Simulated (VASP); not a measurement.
# Au (a cell with a defect) in VASP: further runs, part 2 of 2

VASP 6.6.1. The steps go on from the part before.

## Step 4: Single point, LDA

File INCAR:

```
SYSTEM = Au
PREC = Accurate
ENCUT = 400
EDIFF = 1E-6
ISMEAR = 1
SIGMA = 0.1
LREAL = .FALSE.
LASPH = .TRUE.
NELM = 120
ALGO = Normal
ISIF = 2
LWAVE = .FALSE.
LCHARG = .FALSE.
GGA = CA
NBANDS = 96
GGA_COMPAT = .FALSE.
```

File KPOINTS:

```
regular mesh
0
G
  3 3 3
  0 0 0
```

File POSCAR:

```
Au
1.0
   -4.1583739400      4.1583739400      4.1583739400
    4.1583739400     -4.1583739400      4.1583739400
    4.1583739400      4.1583739400     -4.1583739400
Au
15
Direct
    0.0045224000      0.0076387000      0.0037653700
    0.0049417000      0.2541475400      0.7580479500
    0.0046324400      0.4999857100      0.4959880400
    0.0046773100      0.7460586500      0.2496998900
    0.2507224100      0.0000118700      0.7496864000
    0.2508018700      0.2539697200      0.4961386500
    0.2509492700      0.7464306500      0.0037543000
    0.4970271400     -0.0075812200      0.4960151700
    0.4968004900      0.2539479600      0.2497351200
    0.4972127500      0.5002115700      0.0038220300
    0.4969822400      0.7461811200      0.7423031500
    0.7508655000      0.0001157200      0.2501826100
    0.7583264200      0.2536587700      0.0036698000
    0.7508171300      0.4999153900      0.7498456200
    0.7432743300      0.7462843200      0.4962295800
```

Potentials or basis: VASP PAW LDA potentials, release 64 (Au).

On the command line:

```
$ cat potpaw_LDA.64/Au/POTCAR > POTCAR
$ mpirun -np 1 vasp_std > vasp.out
```

OUTCAR:

```text
SYSTEM = Au
   PREC = Accurate
   ENCUT = 400
   EDIFF = 1E-6
   ISMEAR = 1
   LREAL = .FALSE.
   LASPH = .TRUE.
   NELM = 120
   ISIF = 2
   GGA = CA

 ion  position               nearest neighbor table
   1  0.005  0.008  0.004-  13 2.89   2 2.89   9 2.90   6 2.90  12 2.94   5 2.94   4 2.99  15 2.99
                            11 2.99  14 2.99   7 2.99
   2  0.005  0.254  0.758-   1 2.89  13 2.89  10 2.89   7 2.90  14 2.94   5 2.94  12 2.99   6 2.99
                            15 2.99   3 2.99   8 2.99
   3  0.005  0.500  0.496-   6 2.89  13 2.90  11 2.90   4 2.90  12 2.94   5 2.94  14 2.99  15 2.99
                             7 2.99   9 2.99   2 2.99
   4  0.005  0.746  0.250-   7 2.89   8 2.90   3 2.90  13 2.90  14 2.94   5 2.94  10 2.99   1 2.99
                            12 2.99   6 2.99  15 2.99
   5  0.251  0.000  0.750-   2 2.94   8 2.94   4 2.94   3 2.94   9 2.94  11 2.94  10 2.94   1 2.94
                            15 2.98   6 2.98  13 2.99   7 2.99
   6  0.251  0.254  0.496-   3 2.89  11 2.89   1 2.90   9 2.90  12 2.94  14 2.94   5 2.98  10 2.99
                             8 2.99   2 2.99   4 2.99
[... 1586 lines left out ...]
  Direction    XX          YY          ZZ          XY          YZ          ZX
  --------------------------------------------------------------------------------------
  -------------------------------------------------------------------------------------
  Total      -25.6275296    -25.6316291    -25.6436633     -0.0005510      0.0006720      0.0000917
  in kB     -142.7534832   -142.7763188   -142.8433527     -0.0030694      0.0037433      0.0005108
  external PRESSURE =    -142.7910516 kB  Pullay stress =       0.0000000 kB

 VOLUME and BASIS-vectors are now :
 -----------------------------------------------------------------------------
  energy-cutoff  :      400.00
  volume of cell :      287.63
      direct lattice vectors                 reciprocal lattice vectors
    -4.158373940  4.158373940  4.158373940     0.000000000  0.120239307  0.120239307
     4.158373940 -4.158373940  4.158373940     0.120239307  0.000000000  0.120239307
     4.158373940  4.158373940 -4.158373940     0.120239307  0.120239307  0.000000000

 POSITION                                       TOTAL-FORCE (eV/Angst)
 -----------------------------------------------------------------------------------
      0.02862      0.00270      0.03491        -0.066506      0.001311     -0.065368
      4.18854      2.11596     -2.07486        -0.068703     -0.068824      0.000391
      4.12237      0.00264      0.03589         0.067721     -0.000543     -0.066690
      4.12129     -2.04460      2.08350         0.068732     -0.065115     -0.000805
      2.07493      4.16002     -2.07483         0.000439      0.000945     -0.000332
      2.07630      2.04996      0.03590        -0.002370      0.066551     -0.066651
      2.07601     -2.04479      4.13187        -0.001394     -0.066449      0.065123
      4.12264      0.00259      4.13106         0.067220      0.001313      0.064818
      0.02862      2.04836      2.08340        -0.065588      0.068642     -0.000385
      0.02836      0.00342      4.13177        -0.065502     -0.000709      0.064525
      4.12304      2.05051      2.08276         0.065830      0.064552      0.001894
     -2.08155      4.16225      2.08251        -0.000625      0.000040      0.001822
     -2.08334      2.11386      4.19295         0.001803     -0.066086     -0.065487
      2.07480      4.16148      2.08288        -0.000604     -0.001104      0.001187
      2.07602      2.05099      4.13063        -0.000452      0.065476      0.065957
 -----------------------------------------------------------------------------------
    total drift:                                0.000094     -0.000097     -0.000157

  FREE ENERGIE OF THE ION-ELECTRON SYSTEM (eV)
  ---------------------------------------------------
  free  energy   TOTEN  =       -64.4581723221 eV

  energy  without entropy=      -64.4373960531  energy(sigma->0) =      -64.45124690
```

OSZICAR:

```text
N       E                     dE             d eps       ncg     rms          rms(c)
DAV:   1     0.966631772556E+03    0.96663E+03   -0.71978E+04  2696   0.133E+03
DAV:   2    -0.304253843716E+02   -0.99706E+03   -0.95059E+03  2896   0.319E+02
DAV:   3    -0.688097746319E+02   -0.38384E+02   -0.37255E+02  2920   0.567E+01
DAV:   4    -0.695408639412E+02   -0.73109E+00   -0.72691E+00  2936   0.782E+00
DAV:   5    -0.695556221860E+02   -0.14758E-01   -0.14756E-01  2864   0.110E+00    0.286E+01
DAV:   6    -0.647242041729E+02    0.48314E+01   -0.14788E+01  2832   0.146E+01    0.189E+01
DAV:   7    -0.645019416713E+02    0.22226E+00   -0.83989E-01  2776   0.339E+00    0.943E+00
DAV:   8    -0.644680766535E+02    0.33865E-01   -0.13838E-01  2840   0.248E+00    0.122E+00
DAV:   9    -0.644580322166E+02    0.10044E-01   -0.28202E-02  2776   0.141E+00    0.274E-01
DAV:  10    -0.644581856908E+02   -0.15347E-03   -0.28941E-03  2880   0.208E-01    0.676E-02
DAV:  11    -0.644581667318E+02    0.18959E-04   -0.14950E-04  2808   0.875E-02    0.427E-02
DAV:  12    -0.644581730982E+02   -0.63664E-05   -0.14128E-05  2848   0.220E-02    0.124E-02
DAV:  13    -0.644581723221E+02    0.77604E-06   -0.19192E-06  1912   0.113E-02
   1 F= -.64458172E+02 E0= -.64451247E+02  d E =-.207763E-01
```

Wall time 6.6 min (1 thread of Oxide Virtual Turin-like, shared host); peak memory 0.31 GiB.

What came out:

```yaml
Free_energy: -64.4582 eV
Pressure: -14.3 GPa
Largest_force: 0.097 eV/Å
Band_gap_on_the_k_mesh: zero (an odd number of electrons rules out a gap without spin polarisation)
```

Forces in eV/Å, atoms in the order of the input:
```
Au  -0.067  0.001 -0.065
Au  -0.069 -0.069  0.000
Au   0.068 -0.001 -0.067
Au   0.069 -0.065 -0.001
Au   0.000  0.001  0.000
Au  -0.002  0.067 -0.067
Au  -0.001 -0.066  0.065
Au   0.067  0.001  0.065
Au  -0.066  0.069  0.000
Au  -0.066 -0.001  0.065
Au   0.066  0.065  0.002
Au  -0.001  0.000  0.002
Au   0.002 -0.066 -0.065
Au  -0.001 -0.001  0.001
Au   0.000  0.065  0.066
```

Levels at points of the mesh, in eV from the Fermi level:
| k point | band 78 | band 79 | band 80 | band 81 | band 82 | band 83 | band 84 | band 85 | band 86 | band 87 |
| --- | --- | --- | --- | --- | --- | --- | --- | --- | --- | --- |
| (0.00, 0.00, 0.00) | -0.43 | -0.43 | -0.34 | -0.34 | -0.08 | -0.08 | -0.08 | -0.04 | -0.04 | -0.04 |

Caveat: spin-orbit coupling is left out, which moves the levels of the heavy elements.

## Step 5: Overview

| level | potentials or basis | cell | gap on the mesh (eV) | pressure (GPa) | largest force (eV/Å) |
| --- | --- | --- | --- | --- | --- |
| PBEsol | VASP PAW PBE potentials, release 64 (Au) | as given, atomic positions A | none | -10.9 | 0.08 |
| PBE | VASP PAW PBE potentials, release 64 (Au) | as given, atomic positions B | none | -3.5 | 0.01 |
| LDA | VASP PAW LDA potentials, release 64 (Au) | as given, atomic positions A | none | -14.3 | 0.10 |

Alike in all rows: task single point; no spin polarisation; k mesh 3 × 3 × 3; cutoff (eV) 400; smearing methfessel-paxton 0.1 eV.

Caveats: spin-orbit coupling is left out, which moves the levels of the heavy elements; the PAW data sets were made with another functional, which shifts forces and pressure a little (at least some runs).

Absolute energies hang on the potentials; compare differences alone.
